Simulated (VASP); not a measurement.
Set up this calculation in VASP 6.6.1, as the native input.

```yaml
Task: single point
Functional: PBEsol
Potentials_or_basis: VASP PAW PBE potentials, release 64 (Cu, Ni, S)
Cutoff: 600 eV
k_mesh: 2 × 2 × 2, shifted
Occupations: gaussian, width 0.1 eV
Spin: no spin polarisation
Dipole_correction: no
Further_INCAR_settings: ALGO = Normal; EDIFF = 1e-06; NBANDS = 100; ISYM = 0
```

The structure of CuNi6S16 lies in POSCAR:

```
CuNi6S16
1.0
   -3.9290978652     -2.2652738416      6.3502005027
    3.9291757529     -2.2677648774      6.3493599478
   -0.0021183564      4.5376852835      6.3514378980
Cu Ni S
1 6 16
Direct
    0.9995826491      0.0007756712      0.9994432400
    0.5000869769      0.5006569562     -0.0002311024
    0.0000726787      1.0004257084      0.4997221915
    0.9999565263      0.5006883333      0.4994826171
    0.5000795186      0.0004915982      0.9997865832
    0.5001502487      1.0004764307      0.4997003483
    1.0001970607      0.5004089366     -0.0003330199
    0.1962152718      0.1964122976      0.1959550928
    0.6945824509      0.6949828244      0.6940016236
    0.9062421138      0.6921860643      0.1995384460
    0.4147502997      0.1877388870      0.7005518511
    0.2001975618      0.9065980550      0.6913238691
    0.7010413107      0.4151314692      0.1869302029
    0.6915889344      0.2005741512      0.9059046732
    0.1873487281      0.7013883851      0.4141778794
    0.3056122554      0.3062155186      0.3054008419
    0.8041572410      0.8045745279      0.8035416111
    0.5853635903      0.8132178250      0.2989160303
    0.0939199187      0.3090027994      0.7995820694
    0.2992510258      0.5858531413      0.8125753164
    0.8000000167      0.0943402748      0.3080437292
    0.8126385089      0.2996765306      0.5850809589
    0.3084601502      0.8006195532      0.0934116212
```

These files were run (other wordings do the same):

INCAR

```
SYSTEM = CuNi6S16
PREC = Accurate
ENCUT = 600
EDIFF = 1E-6
ISMEAR = 0
SIGMA = 0.1
LREAL = .FALSE.
LASPH = .TRUE.
NELM = 120
ALGO = Normal
ISIF = 2
LWAVE = .FALSE.
LCHARG = .FALSE.
GGA = PS
ISYM = 0
NBANDS = 100
GGA_COMPAT = .FALSE.
```

KPOINTS

```
Automatic mesh
0
Gamma
  2 2 2
  0.5 0.5 0.5
```

Potentials or basis: VASP PAW PBE potentials, release 64 (Cu, Ni, S).

Launch:

```sh
$ cat potpaw_PBE.64/Cu/POTCAR potpaw_PBE.64/Ni/POTCAR potpaw_PBE.64/S/POTCAR > POTCAR
$ mpirun -np 1 vasp_std > vasp.out
```

It gave:

| Quantity | Value |
| --- | --- |
| Pressure | 0.0 GPa |
| Largest force | 0.133 eV/Å |
| Band gap on the k mesh | zero (an odd number of electrons rules out a gap without spin polarisation) |

Caveat: the k points lie up to 0.49 Å⁻¹ apart, too coarse for converged energies and pressures of a metal; the PAW data sets were made with another functional, which shifts forces and pressure a little; the run has no spin polarisation.

It took 5.1 min on 1 thread of Intel(R) Xeon(R) 6975P-C (Granite Rapids), with other jobs on the host, peak memory 0.63 GiB.
